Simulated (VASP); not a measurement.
## MoS2: single point with LDA

MoS2, a slab with vacuum:

```xyz
3
Lattice="3.1201 0.0000 0.0000 1.5600 2.7021 0.0000 0.0000 0.0000 30.0509" Properties=species:S:1:pos:R:3 pbc="T T T"
S     3.1201    1.8014   11.5726
S     3.1201    1.8014   14.6782
Mo    1.5600    0.9007   13.1254
```

```json
{"Program": "VASP 6.6.1", "Task": "single point", "Functional": "LDA", "Potentials or basis": "VASP PAW LDA potentials, release 64 (S, Mo_sv)", "Cutoff": "400 eV", "k mesh": "12 × 12 × 1", "Occupations": "gaussian, width 0.02 eV", "Spin": "no spin polarisation"}
```

| Property | Result |
| --- | --- |
| Largest force | 0.016 eV/Å |
| Band gap on the k mesh | 1.87 eV |

Forces in eV/Å, atoms in the order of the input:
```
S    0.000  0.000 -0.016
S    0.000  0.000  0.016
Mo   0.000  0.000  0.000
```

Levels at points of the mesh, in eV from the valence-band top:
| k point | band 10 | band 11 | band 12 | band 13 | band 14 | band 15 | band 16 | band 17 |
| --- | --- | --- | --- | --- | --- | --- | --- | --- |
| (0.00, 0.00, 0.00) | -1.89 | -1.45 | -1.45 | -0.11 | 2.96 | 2.96 | 3.25 | 3.25 |
| (0.50, 0.00, 0.00) | -3.23 | -1.92 | -0.83 | -0.63 | 2.48 | 2.98 | 3.99 | 4.58 |

Wall time 120 s on 1 thread of Intel Xeon 8481C (shared host), peak memory 0.24 GiB.
